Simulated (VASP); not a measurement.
Wanted: the native input for a VASP 6.6.1 run.

```yaml
Task: single point
Functional: PBE
Potentials_or_basis: VASP PAW PBE potentials, release 64 (Pt)
Cutoff: 520 eV
k_mesh: 19 × 19 × 4
Occupations: gaussian, width 0.15 eV
Spin: no spin polarisation
Dipole_correction: no
Further_INCAR_settings: ALGO = Fast; EDIFF = 1e-06; NBANDS = 39
```

The structure of Pt lies in POSCAR:

```
Pt
1.0
    1.9579000000     -1.9579000000      0.0000000000
    1.9579000000      0.0000000000     -1.9579000000
    8.9863005384      8.9863005384      8.9863005384
Pt
6
Direct
    0.6666666667      0.6666666667      0.0726108373
    0.0000000000      0.0000000000      0.7988644614
    0.3333333333      0.3333333333      0.2178615622
    0.6666666667      0.6666666667      0.5083630118
    0.0000000000      0.0000000000      0.3631122870
    0.3333333333      0.3333333333      0.6536137366
```

This cell differs from its parent crystal: the distance across one plane changed.

These files were run (other wordings do the same):

INCAR

```
SYSTEM = Pt
ALGO = Fast ; EDIFF = 1E-6
ENCUT = 520 ; GGA = PE
ISIF = 2 ; ISMEAR = 0
LASPH = .TRUE. ; LCHARG = .FALSE.
LREAL = .FALSE. ; LWAVE = .FALSE.
NBANDS = 39 ; NELM = 60
PREC = Accurate ; SIGMA = 0.15
```

KPOINTS

```
k-points
0
G
  19 19 4
  0 0 0
```

Potentials or basis: VASP PAW PBE potentials, release 64 (Pt).

Launch:

```bash
$ cat potpaw_PBE.64/Pt/POTCAR > POTCAR
$ mpirun -np 1 vasp_std > vasp.out
```

Results of the run:

```yaml
Pressure: 3.9 GPa
Largest_force: 0.695 eV/Å
Band_gap_on_the_k_mesh: zero (bands 30 and 31 overlap by 1.52 eV)
```

Caveat: the cell differs from its parent crystal (the distance across one plane changed); the cell stands under pressure; spin-orbit coupling is left out, which moves the levels of the heavy elements.

Run time: 5.3 min on 1 thread of Intel(R) Xeon(R) 6975P-C (Granite Rapids), with other jobs on the host, peak memory 0.54 GiB.
